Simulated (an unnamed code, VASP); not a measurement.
## Two plane-wave programs on MgI2

```
I Mg
1.0
     4.22120    0.00000    0.00000
    -2.11060    3.65566    0.00000
     0.00000    0.00000    7.01494
I Mg
2 1
Direct
  0.66667 0.33333 0.75000
  0.33333 0.66667 0.25000
  0.00000 0.00000 0.00000
```

Alike in both runs: task single point; functional LDA; k mesh 8 × 8 × 4; occupations fermi-dirac, width 0.05 eV; no spin polarisation.

```csv
,VASP,unnamed code
version,VASP 6.6.1,unnamed code
potentials or method,"VASP PAW LDA potentials, release 64 (I, Mg)",unnamed-code PAW
plane-wave cutoff (eV),520,420
valence electrons in the cell,16,44
```

The unnamed code gave:

```
gap on the k mesh at the Fermi level (eV)                     : 3.14
least direct gap on the mesh (eV)                             : 3.14
pressure (GPa)                                                : -3.3
traceless stress, the component that is largest in VASP (GPa) : -0.33
rms of the force components (eV/Å)                            : 0.277
```

Question: Estimate VASP's values.

Answer: gap on the k mesh at the Fermi level (eV): 3.15; least direct gap on the mesh (eV): 3.15; pressure (GPa): -3.4; traceless stress, the component that is largest in VASP (GPa): -0.32; rms of the force components (eV/Å): 0.284.

LDA's correlation is that of Perdew and Zunger in VASP and of Perdew and Wang (1992) in the unnamed code. Atom by atom the forces differ by 0.007 eV/Å (rms over components). VASP's potentials hold 16 valence electrons a cell and the unnamed code's 44, so a difference there can come from the potentials and not from the codes.

Neither program's run includes spin-orbit coupling.

Cost of the runs:

|  | VASP | unnamed code |
| --- | --- | --- |
| wall time | not given | 15 s |
| run on | 1 core | 2 threads |
| processor | Intel Xeon Platinum 8259CL (Skylake/Cascade Lake) | Intel Xeon at 2.5 GHz (Skylake/Cascade Lake) |
| launch command | `mpirun -np 1 vasp_std > vasp.out` | `dft run input.yaml --threads 2 --pin off --max-ram 5632MiB --backend cpu --events-out ev --progress --plain --runs-dir out` |

Each run was timed once on a shared host, so it is rough. A run may also have computed things that aren't shown. The unnamed code was a development build. These times show the scale of the cost.
